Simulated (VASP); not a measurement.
A run of VASP 6.6.1:

The input INCAR:

```
SYSTEM = BaTe
ALGO = Normal
EDIFF = 1E-6
EDIFFG = -0.01
ENCUT = 600
GGA = PE
IBRION = 2
ISIF = 4
ISMEAR = 0
LASPH = .True.
LCHARG = .False.
LREAL = .False.
LWAVE = .False.
NELM = 60
NSW = 60
PREC = Accurate
SIGMA = 0.05
```

File KPOINTS:

```
k-points
0
Gamma
  8 8 6
  0 0 0
```

POSCAR

```
BaTe
1.0
    4.8162973569      0.0000000000      0.0000000000
   -2.4081486785      4.1710358633      0.0000000000
    0.0000000000      0.0000000000      8.5424552205
Ba Te
2 2
Direct
    0.3333333333      0.6666666667      0.2500000000
    0.6666666667      0.3333333333      0.7500000000
    0.0000000000      0.0000000000      0.0000000000
    0.0000000000      0.0000000000      0.5000000000
```

Potentials or basis: VASP PAW PBE potentials, release 64 (Ba_sv, Te).

Run with:

```console
$ cat potpaw_PBE.64/Ba_sv/POTCAR potpaw_PBE.64/Te/POTCAR > POTCAR
$ mpirun -np 1 vasp_std > vasp.out
```

Hardware: 1 thread of Intel(R) Xeon(R) Platinum 8488C (Sapphire Rapids), on a shared host.

Question: Estimate the wall time of this run.

Answer: Run time: 3.2 min on 1 thread of Intel(R) Xeon(R) Platinum 8488C (Sapphire Rapids), with other jobs on the host, peak memory 0.43 GiB. Counts: scf iterations 23, k points 40, ion steps 3.
